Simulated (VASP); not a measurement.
# RuW2 (F-43m) in VASP: relaxation of cell and atoms with PBE

Aim: the relaxation of cell and atoms of RuW2 with PBE.

Everything below comes from runs of VASP 6.6.1. Logs are shortened: lines on timing, memory, paths and dates and some standing lists are left out, and cuts for length are marked.

## 1. The cell of the first run

Symmetry: F-43m, No. 216, cubic system. Conventional cell: a = 5.623 Å, b = 5.623 Å, c = 5.623 Å, α = 90.00°, β = 90.00°, γ = 90.00°. Ru (site symmetry -43m) has 10 W at 2.43 to 2.81 Å within 3.2 Å. W (site symmetry -43m) has 4 Ru at 2.43 Å and 4 W at 2.43 Å within 3.2 Å. Within 3.2 Å of W (site symmetry -43m) lie 4 W at 2.43 Å and 6 Ru at 2.81 Å.

The cell was generated, and may not be a known phase.

## 2. Relaxation of cell and atoms, PBE

Input file INCAR:

```
SYSTEM = RuW2
PREC = Accurate ; ENCUT = 500
EDIFF = 1E-7 ; ISMEAR = 0
SIGMA = 0.2 ; LREAL = .FALSE.
LASPH = .TRUE. ; NELM = 120
ALGO = Normal ; ISIF = 3
LWAVE = .FALSE. ; LCHARG = .FALSE.
GGA = PE ; IBRION = 2
NSW = 36 ; EDIFFG = -0.08
GGA_COMPAT = .FALSE. ; NELMIN = 4
```

Input file KPOINTS:

```
Automatic mesh
0
G
  6 6 6
  0 0 0
```

Input file POSCAR:

```
RuW2
1.0
    0.0000000000      2.8114446100      2.8114446100
    2.8114446100      0.0000000000      2.8114446100
    2.8114446100      2.8114446100      0.0000000000
Ru W
1 2
Direct
    0.0000000000      0.0000000000      0.0000000000
    0.2500000000      0.2500000000      0.2500000000
    0.5000000000      0.5000000000      0.5000000000
```

Potentials or basis: VASP PAW PBE potentials, release 64 (Ru_pv, W_sv).

The run is started by

```bash
cat potpaw_PBE.64/Ru_pv/POTCAR potpaw_PBE.64/W_sv/POTCAR > POTCAR
mpirun -np 1 vasp_std > vasp.out
```

OUTCAR:

```text
SYSTEM = RuW2
   PREC = Accurate
   ENCUT = 500
   EDIFF = 1E-7
   ISMEAR = 0
   LREAL = .FALSE.
   LASPH = .TRUE.
   NELM = 120
   ISIF = 3
   GGA = PE
   IBRION = 2
   NSW = 36
   EDIFFG = -0.08
   NELMIN = 4

 ion  position               nearest neighbor table
   1  0.000  0.000  0.000-   2 2.43   2 2.43   2 2.43   2 2.43   3 2.81   3 2.81   3 2.81   3 2.81
                             3 2.81   3 2.81
   2  0.250  0.250  0.250-   1 2.43   1 2.43   1 2.43   3 2.43   3 2.43   3 2.43   3 2.43   1 2.43

   3  0.500  0.500  0.500-   2 2.43   2 2.43   2 2.43   2 2.43   1 2.81   1 2.81   1 2.81   1 2.81
                             1 2.81   1 2.81

  LATTYP: Found a face centered cubic cell.
 ALAT       =     5.6228892200

  Lattice vectors:

 A1 = (   0.0000000000,   2.8114446100,   2.8114446100)
 A2 = (   2.8114446100,   0.0000000000,   2.8114446100)
 A3 = (   2.8114446100,   2.8114446100,   0.0000000000)

Analysis of symmetry for initial positions (statically):
=====================================================================
 Subroutine PRICEL returns:
 Original cell was already a primitive cell.

 Routine SETGRP: Setting up the symmetry group for a
 face centered cubic supercell.

 Subroutine GETGRP returns: Found 24 space group operations
 (whereof 24 operations were pure point group operations)
 out of a pool of 48 trial point group operations.

The static configuration has the point symmetry T_d .

Analysis of symmetry for dynamics (positions and initial velocities):
=====================================================================
 Subroutine PRICEL returns:
 Original cell was already a primitive cell.

 Routine SETGRP: Setting up the symmetry group for a
 face centered cubic supercell.

 Subroutine GETGRP returns: Found 24 space group operations
 (whereof 24 operations were pure point group operations)
 out of a pool of 48 trial point group operations.

The dynamic configuration has the point symmetry T_d .

 Subroutine INISYM returns: Found 24 space group operations
 (whereof 24 operations are pure point group operations),
 and found     1 'primitive' translations

----------------------------------------------------------------------------------------

                                     Primitive cell

  volume of cell :      44.4446

  direct lattice vectors                    reciprocal lattice vectors
     0.000000000  2.811444610  2.811444610    -0.177844514  0.177844514  0.177844514
     2.811444610  0.000000000  2.811444610     0.177844514 -0.177844514  0.177844514
     2.811444610  2.811444610  0.000000000     0.177844514  0.177844514 -0.177844514

  length of vectors
     3.975983097  3.975983097  3.975983097     0.308035734  0.308035734  0.308035734

  position of ions in fractional coordinates (direct lattice)
     0.000000000  0.000000000  0.000000000
     0.250000000  0.250000000  0.250000000
     0.500000000  0.500000000  0.500000000

  ion indices of the primitive-cell ions
   primitive index   ion index
                 1           1
                 2           2
                 3           3

----------------------------------------------------------------------------------------

 KPOINTS: Automatic mesh

Automatic generation of k-mesh.
 Grid dimensions read from file:
 generate k-points for:    6    6    6

 Generating k-lattice:

  Cartesian coordinates                     Fractional coordinates (reciprocal lattice)
    -0.029640752  0.029640752  0.029640752     0.166666667  0.000000000  0.000000000
     0.029640752 -0.029640752  0.029640752     0.000000000  0.166666667  0.000000000
     0.029640752  0.029640752 -0.029640752     0.000000000  0.000000000  0.166666667

  Length of vectors
     0.051339289  0.051339289  0.051339289

  Shift w.r.t. Gamma in fractional coordinates (k-lattice)
     0.000000000  0.000000000  0.000000000

 Subroutine IBZKPT returns following result:
 ===========================================

 Found     16 irreducible k-points:

 Following reciprocal coordinates:
            Coordinates               Weight
  0.000000  0.000000  0.000000      1.000000
  0.166667  0.000000  0.000000      8.000000
  0.333333  0.000000  0.000000      8.000000
  0.500000  0.000000  0.000000      4.000000
  0.166667  0.166667  0.000000      6.000000
  0.333333  0.166667  0.000000     24.000000
[... 8 lines left out ...]
 -0.333333  0.333333  0.166667     24.000000
 -0.333333  0.500000  0.166667     12.000000
   k-points           NKPTS =     16   k-points in BZ     NKDIM =     16   number of bands    NBANDS=     25
   number of dos      NEDOS =    301   number of ions     NIONS =      3
   total plane-waves  NPLWV =  27000
   dimension x,y,z NGX =    30 NGY =   30 NGZ =   30
   dimension x,y,z NGXF=    60 NGYF=   60 NGZF=   60
   ions per type =               1   2
   NGX,Y,Z   is equivalent  to a cutoff of  12.54, 12.54, 12.54 a.u.
   NGXF,Y,Z  is equivalent  to a cutoff of  25.09, 25.09, 25.09 a.u.
 SYSTEM =  RuW2
   PREC   = accura    normal or accurate (medium, high low for compatibility)
   ISTART =      0    job   : 0-new  1-cont  2-samecut
   ICHARG =      2    charge: 1-file 2-atom 10-const
   ISPIN  =      1    spin polarized calculation?
   LNONCOLLINEAR =      F non collinear calculations
   LSORBIT =      F    spin-orbit coupling
   LASPH  =      T    aspherical Exc in radial PAW
   ENCUT  =  500.0 eV  36.75 Ry    6.06 a.u.   7.25  7.25  7.25*2*pi/ulx,y,z
   NELM   =    120;   NELMIN=  4; NELMDL= -5     # of ELM steps
   EDIFF  = 0.1E-06   stopping-criterion for ELM
   LREAL  =      F    real-space projection
   EDIFFG = -.8E-01   stopping-criterion for IOM
   NSW    =     36    number of steps for IOM
   IBRION =      2    ionic relax: 0-MD 1-quasi-New 2-CG
   NFREE  =      1    steps in history (QN), initial steepest desc. (CG)
   ISIF   =      3    stress and relaxation
   ISYM   =      2    0-nonsym 1-usesym 2-fastsym
   POTIM  = 0.5000    time-step for ionic-motion
   TEBEG  =    0.0;   TEEND  =   0.0 temperature during run
   PSTRESS=    0.0 pullay stress
   NELECT =      42.0000    total number of electrons
   NUPDOWN=      -1.0000    fix difference up-down
   EMIN   =  10.00;   EMAX   =-10.00  energy-range for DOS
   EFERMI =   0.00;   METHOD = LEGACY
   ISMEAR =     0;   SIGMA  =   0.20  broadening in eV -4-tet -1-fermi 0-gaus
   EFERMI_NEDOS =   21; number of points for ismear=-14 and -15
   IALGO  =     38    algorithm
   IMIX   =      4    mixing-type and parameters
     AMIX     =   0.40;   BMIX     =  1.00
     AMIX_MAG =   1.60;   BMIX_MAG =  1.00
  volume/ion in A,a.u.               =      14.81        99.98
  Fermi-wavevector in a.u.,A,eV,Ry     =   1.606516  3.035875 35.115191  2.580894
  Thomas-Fermi vector in A             =   2.702691
   LORBIT       =      0    0 simple, 1 ext, 2 COOP (PROOUT), +10 PAW based schemes
   GGA     = PE    functional components
   LHFCALC =     F    Hartree Fock is set to
   AEXX    =    0.0000 exact exchange contribution
   IVDW    =     0    specifies the selected vdW correction
   LEPSILON=     F    determine dielectric tensor
   LRPA    =     F    only Hartree local field effects (RPA)
 conjugate gradient relaxation of ions
 non-spin polarized calculation
 Gauss-broadening in eV      SIGMA  =   0.20
  energy-cutoff  :      500.00
  volume of cell :       44.44
 maximum number of plane-waves:      1158
 NGX is ok and might be reduce to    30

--------------------------------------- Ionic step        1  -------------------------------------------

 number of electron      42.0000001 magnetization

 Free energy of the ion-electron system (eV)
  ---------------------------------------------------
  ext. energy  EPLUGINS =         0.00000000
  ---------------------------------------------------
  free energy    TOTEN  =       -30.46901430 eV

  energy without entropy =      -30.41532518  energy(sigma->0) =      -30.44216974

 E-fermi :  11.9221     XC(G=0): -13.6181

 val. band max:       11.9049217436   @ k =  -0.3333   0.5000   0.1667
 cond. band min:      12.0119414934   @ k =   0.3333   0.0000   0.0000
 fundamental gap:      0.1070197498
 Fermi energy:        11.9221347716

 k-point     1 :       0.0000    0.0000    0.0000
  band No.  band energies     occupation
      1     -61.7782      2.00000
      2     -61.2919      2.00000
      3     -31.2330      2.00000
      4     -31.2330      2.00000
      5     -31.2330      2.00000
      6     -26.6263      2.00000
[... 17 lines left out ...]
     24      14.6904      0.00000
     25      14.6904      0.00000
[... 997 lines left out ...]
 VOLUME and BASIS-vectors are now :
 -----------------------------------------------------------------------------
  energy-cutoff  :      500.00
  volume of cell :       55.63
      direct lattice vectors                 reciprocal lattice vectors
     0.000000000  3.029916934  3.029916934    -0.165021026  0.165021026  0.165021026
     3.029916934  0.000000000  3.029916934     0.165021026 -0.165021026  0.165021026
     3.029916934  3.029916934  0.000000000     0.165021026  0.165021026 -0.165021026

 POSITION                                       TOTAL-FORCE (eV/Angst)
 -----------------------------------------------------------------------------------
      0.00000      0.00000      0.00000         0.000000     -0.000000     -0.000000
      1.51496      1.51496      1.51496        -0.000000     -0.000000     -0.000000
      3.02992      3.02992      3.02992         0.000000      0.000000      0.000000
 -----------------------------------------------------------------------------------
    total drift:                                0.000000      0.000000      0.000000

  FREE ENERGIE OF THE ION-ELECTRON SYSTEM (eV)
  ---------------------------------------------------
  free  energy   TOTEN  =       -32.3992326894 eV

  energy  without entropy=      -32.3271298581  energy(sigma->0) =      -32.36318127

--------------------------------------- Ionic step        5  -------------------------------------------

 number of electron      42.0000004 magnetization

 Free energy of the ion-electron system (eV)
  ---------------------------------------------------
  ext. energy  EPLUGINS =         0.00000000
  ---------------------------------------------------
  free energy    TOTEN  =       -32.40494245 eV

  energy without entropy =      -32.33377665  energy(sigma->0) =      -32.36935955

 E-fermi :   8.8000     XC(G=0): -12.4218

 val. band max:        8.5993092301   @ k =  -0.3333   0.5000   0.1667
 cond. band min:       8.8029014944   @ k =   0.3333   0.0000   0.0000
 fundamental gap:      0.2035922644
 Fermi energy:         8.7999687925

 k-point     1 :       0.0000    0.0000    0.0000
  band No.  band energies     occupation
      1     -64.9746      2.00000
      2     -64.7487      2.00000
      3     -33.9330      2.00000
      4     -33.9330      2.00000
      5     -33.9330      2.00000
      6     -29.4610      2.00000
[... 17 lines left out ...]
     24      10.9790      0.00000
     25      10.9790      0.00000
[... 431 lines left out ...]
 VOLUME and BASIS-vectors are now :
 -----------------------------------------------------------------------------
  energy-cutoff  :      500.00
  volume of cell :       54.93
      direct lattice vectors                 reciprocal lattice vectors
     0.000000000  3.017068240  3.017068240    -0.165723796  0.165723796  0.165723796
     3.017068240  0.000000000  3.017068240     0.165723796 -0.165723796  0.165723796
     3.017068240  3.017068240  0.000000000     0.165723796  0.165723796 -0.165723796

 POSITION                                       TOTAL-FORCE (eV/Angst)
 -----------------------------------------------------------------------------------
      0.00000      0.00000      0.00000         0.000000      0.000000     -0.000000
      1.50853      1.50853      1.50853         0.000000      0.000000      0.000000
      3.01707      3.01707      3.01707        -0.000000     -0.000000     -0.000000
 -----------------------------------------------------------------------------------
    total drift:                                0.000000      0.000000      0.000000

  FREE ENERGIE OF THE ION-ELECTRON SYSTEM (eV)
  ---------------------------------------------------
  free  energy   TOTEN  =       -32.4049424533 eV

  energy  without entropy=      -32.3337766450  energy(sigma->0) =      -32.36935955

 reached required accuracy - stopping structural energy minimisation
```

It took 1.9 min on 1 thread of Intel Xeon (Emerald Rapids), shared host; peak memory 0.18 GiB.

Results:

```
Free energy                           : -32.4049 eV
Relaxed volume                        : 18.31 Å³/atom
Relaxed cell                          : a = 4.267 Å, b = 4.267 Å, c = 4.267 Å, α = 60.00°, β = 60.00°, γ = 60.00°
Space group after relaxing (to 0.1 Å) : F-43m (No. 216)
Pressure after relaxing               : 0.1 GPa
Band gap on the k mesh                : zero (bands 21 and 22 overlap by 2.47 eV)
```

Final structure:
```xyz
3
Lattice="0.0000 3.0171 3.0171 3.0171 0.0000 3.0171 3.0171 3.0171 0.0000" Properties=species:S:1:pos:R:3 pbc="T T T"
Ru    0.0000    0.0000    0.0000
W     1.5085    1.5085    1.5085
W     3.0171    3.0171    3.0171
```

Caveat: the volume moved by over 15 % at a fixed basis, so the end points are rough; spin-orbit coupling is left out, which moves the levels of the heavy elements.

The gap in the log of VASP goes by the Fermi energy; the results here count the filled bands.